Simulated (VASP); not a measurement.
# MnO (Fm-3m) in VASP: further runs, part 2 of 2

VASP 6.6.1. Earlier steps stand in the parts before.

**4. Relaxation of cell and atoms, PBE**

Contents of INCAR:

```
PREC     = Accurate       # precision mode
ENCUT    = 600            # plane-wave cutoff, eV
EDIFF    = 1E-7           # SCF threshold, eV
ISMEAR   = 0              # smearing method
SIGMA    = 0.1            # smearing width, eV
LREAL    = False          # projectors in reciprocal space
LASPH    = True           # aspherical terms in the spheres
NELM     = 120            # most SCF steps
ALGO     = Normal         # electronic algorithm
ISIF     = 3              # what is computed and relaxed
LWAVE    = False          # write WAVECAR
LCHARG   = False          # write CHGCAR
GGA      = PE             # functional
IBRION   = 2              # ionic algorithm
NSW      = 100            # ionic steps
EDIFFG   = -0.002         # ionic threshold
GGA_COMPAT= False        
NELMIN   = 4
```

Contents of KPOINTS:

```
Automatic mesh
0
Gamma
  18 18 18
```

Contents of POSCAR:

```
MnO
1.0
    0.0000000000      2.0514998023      2.0514998023
    2.0514998023      0.0000000000      2.0514998023
    2.0514998023      2.0514998023      0.0000000000
Mn O
1 1
Direct
    0.0000000000      0.0000000000      0.0000000000
    0.5000000000      0.5000000000      0.5000000000
```

Potentials or basis: VASP PAW PBE potentials, release 64 (Mn_pv, O).

Started as:

```bash
cat potpaw_PBE.64/Mn_pv/POTCAR potpaw_PBE.64/O/POTCAR > POTCAR
mpirun -np 1 vasp_std > vasp.out
```

OUTCAR:

```text
PREC = Accurate
   ENCUT = 600
   EDIFF = 1E-7
   ISMEAR = 0
   LREAL = False
   LASPH = True
   NELM = 120
   ISIF = 3
   GGA = PE
   IBRION = 2
   NSW = 100
   EDIFFG = -0.002
   NELMIN = 4

 ion  position               nearest neighbor table
   1  0.000  0.000  0.000-   2 2.05   2 2.05   2 2.05   2 2.05   2 2.05   2 2.05
   2  0.500  0.500  0.500-   1 2.05   1 2.05   1 2.05   1 2.05   1 2.05   1 2.05

  LATTYP: Found a face centered cubic cell.
 ALAT       =     4.1029996046

  Lattice vectors:

 A1 = (   0.0000000000,   2.0514998023,   2.0514998023)
 A2 = (   2.0514998023,   0.0000000000,   2.0514998023)
 A3 = (   2.0514998023,   2.0514998023,   0.0000000000)

Analysis of symmetry for initial positions (statically):
=====================================================================
 Subroutine PRICEL returns:
 Original cell was already a primitive cell.

 Routine SETGRP: Setting up the symmetry group for a
 face centered cubic supercell.

 Subroutine GETGRP returns: Found 48 space group operations
 (whereof 48 operations were pure point group operations)
 out of a pool of 48 trial point group operations.

The static configuration has the point symmetry O_h .

Analysis of symmetry for dynamics (positions and initial velocities):
=====================================================================
 Subroutine PRICEL returns:
 Original cell was already a primitive cell.

 Routine SETGRP: Setting up the symmetry group for a
 face centered cubic supercell.

 Subroutine GETGRP returns: Found 48 space group operations
 (whereof 48 operations were pure point group operations)
 out of a pool of 48 trial point group operations.

The dynamic configuration has the point symmetry O_h .

 Subroutine INISYM returns: Found 48 space group operations
 (whereof 48 operations are pure point group operations),
 and found     1 'primitive' translations

[... 125 lines left out ...]
 conjugate gradient relaxation of ions
 non-spin polarized calculation
 Gauss-broadening in eV      SIGMA  =   0.10
  energy-cutoff  :      600.00
  volume of cell :       17.27
 maximum number of plane-waves:       589
   NGX = 11   NGY = 11   NGZ = 11

--------------------------------------- Ionic step        1  -------------------------------------------

 number of electron      19.0000004 magnetization

 Free energy of the ion-electron system (eV)
  ---------------------------------------------------
  ext. energy  EPLUGINS =         0.00000000
  ---------------------------------------------------
  free energy    TOTEN  =       -14.86048357 eV

  energy without entropy =      -14.83335887  energy(sigma->0) =      -14.84692122

------------------------ aborting loop because EDIFF is reached ----------------------------------------

  FORCE on cell =-STRESS in cart. coord.  units (eV):
  Direction    XX          YY          ZZ          XY          YZ          ZX
  --------------------------------------------------------------------------------------
  -------------------------------------------------------------------------------------
  Total        0.0811104      0.0811104      0.0811104     -0.0000000     -0.0000000      0.0000000
  in kB        7.5256257      7.5256257      7.5256257     -0.0000000     -0.0000000      0.0000000
  external PRESSURE =       7.5256257 kB  Pullay stress =       0.0000000 kB
[... 59 lines left out ...]
--------------------------------------- Ionic step        3  -------------------------------------------

 number of electron      19.0000005 magnetization

 Free energy of the ion-electron system (eV)
  ---------------------------------------------------
  ext. energy  EPLUGINS =         0.00000000
  ---------------------------------------------------
  free energy    TOTEN  =       -14.86060583 eV

  energy without entropy =      -14.83335150  energy(sigma->0) =      -14.84697866

 E-fermi :  10.2848     XC(G=0): -13.4038

 val. band max:       10.2822156505   @ k =  -0.4444   0.1111   0.0556
 cond. band min:      10.2876123004   @ k =   0.3333   0.2778   0.0556
 fundamental gap:      0.0053966499
 Fermi energy:        10.2848448393

 k-point     1 :       0.0000    0.0000    0.0000
  band No.  band energies     occupation
      1     -37.9864      2.00000
      2     -37.9863      2.00000
      3     -37.9863      2.00000
      4     -11.9704      2.00000
      5       5.5029      2.00000
      6       5.5029      2.00000
      7       5.5029      2.00000
      8       8.5522      2.00000
      9       8.5522      2.00000
     10       8.5523      2.00000
     11       9.3496      2.00000
     12       9.3496      2.00000
     13      11.9228      0.00000
[... 354 lines left out ...]
  band No.  band energies     occupation
      1     -38.0772      2.00000
      2     -38.0025      2.00000
      3     -37.9939      2.00000
      4     -11.2926      2.00000
      5       2.6721      2.00000
      6       4.0001      2.00000
      7       4.2066      2.00000
      8       9.1362      2.00000
      9       9.1409      2.00000
     10       9.5238      2.00000
     11      10.7593      0.00000
     12      11.4498      0.00000
     13      14.4715      0.00000

 [... further k-points ...]
[... 5 lines left out ...]
  --------------------------------------------------------------------------------------
  -------------------------------------------------------------------------------------
  Total        0.0004107      0.0004107      0.0004107      0.0000000      0.0000000     -0.0000000
  in kB        0.0379892      0.0379892      0.0379892      0.0000000      0.0000000     -0.0000000
  external PRESSURE =       0.0379892 kB  Pullay stress =       0.0000000 kB
[... 17 lines left out ...]
  FREE ENERGIE OF THE ION-ELECTRON SYSTEM (eV)
  ---------------------------------------------------
  free  energy   TOTEN  =       -14.8606058275 eV

  energy  without entropy=      -14.8333514991  energy(sigma->0) =      -14.84697866

 reached required accuracy - stopping structural energy minimisation
```

CONTCAR:

```text
MnO
   1.00000000000000
    -0.0000000000000000    2.0535687181571656    2.0535687181571656
     2.0535687181571656   -0.0000000000000000    2.0535687181571656
     2.0535687181571656    2.0535687181571656   -0.0000000000000000
  Mn              O
     1     1
Direct
     0.0000000000000000    0.0000000000000000    0.0000000000000000
     0.5000000000000000    0.5000000000000000    0.5000000000000000

  0.00000000E+00  0.00000000E+00  0.00000000E+00
  0.00000000E+00  0.00000000E+00  0.00000000E+00
```

Wall time 84 s (1 thread of Intel Xeon 8481C, shared host); peak memory 0.19 GiB.

What came out:

| Property | Result |
| --- | --- |
| Free energy | -14.8606 eV |
| Relaxed volume | 8.66 Å³/atom |
| Relaxed cell | a = 2.904 Å, b = 2.904 Å, c = 2.904 Å, α = 60.00°, β = 60.00°, γ = 60.00° |
| Space group after relaxing (to 0.1 Å) | Fm-3m (No. 225) |
| Energy gained by relaxing | 0.1 meV/atom |
| Ionic steps | 3 |
| Pressure after relaxing | 0.0 GPa |
| Band gap on the k mesh | zero (an odd number of electrons rules out a gap without spin polarisation) |

Step by step:
```tsv
step	energy change (eV)	largest force (eV/Å)	pressure (GPa)	volume (Å³)
1	0.0000	0.0000	0.75	17.27
2	0.0000	0.0000	-0.69	17.37
3	-0.0001	0.0000	0.00	17.32
```

Final structure:
```cif
data_structure
_symmetry_space_group_name_H-M 'P 1'
_symmetry_Int_Tables_number 1
_cell_length_a 2.9042
_cell_length_b 2.9042
_cell_length_c 2.9042
_cell_angle_alpha 60.000
_cell_angle_beta 60.000
_cell_angle_gamma 60.000
_cell_volume 17.32
loop_
_atom_site_label
_atom_site_type_symbol
_atom_site_fract_x
_atom_site_fract_y
_atom_site_fract_z
_atom_site_occupancy
Mn1 Mn 0.00000 0.00000 0.00000 1
O1 O 0.50000 0.50000 0.50000 1
```

Caveat: an odd number of electrons without spin polarisation forces a metal; a magnetic or distorted state may lie lower; the run has no spin polarisation; semilocal functionals often make such compounds metallic where correlation or magnetic order opens a gap, which also shifts bond lengths. PBE usually gives volumes a little too large and moduli too small.

**5. The runs side by side**

```csv
task,cell,k mesh,gap on the mesh (eV),pressure (GPa)
single point,"a = 2.901 Å, angles 60.0°, 2 atoms",8 × 8 × 8,none,0.7
single point,"a = 3.144 Å, angles 60.0°, 2 atoms",8 × 8 × 8,none,-33.9
relaxation of cell and atoms,"relaxed from a = 2.901 Å, angles 60.0°, 2 atoms",18 × 18 × 18,none,0.0
```

Alike in all rows: level PBE; potentials or basis VASP PAW PBE potentials, release 64 (Mn_pv, O); no spin polarisation; cutoff (eV) 600; smearing gaussian 0.1 eV.

Caveats: an odd number of electrons without spin polarisation forces a metal; a magnetic or distorted state may lie lower; the run has no spin polarisation; semilocal functionals often make such compounds metallic where correlation or magnetic order opens a gap, which also shifts bond lengths; the cell stands under tension (at least some runs).

Total energies depend on the potentials used, so only differences within one code and one set of settings carry meaning.
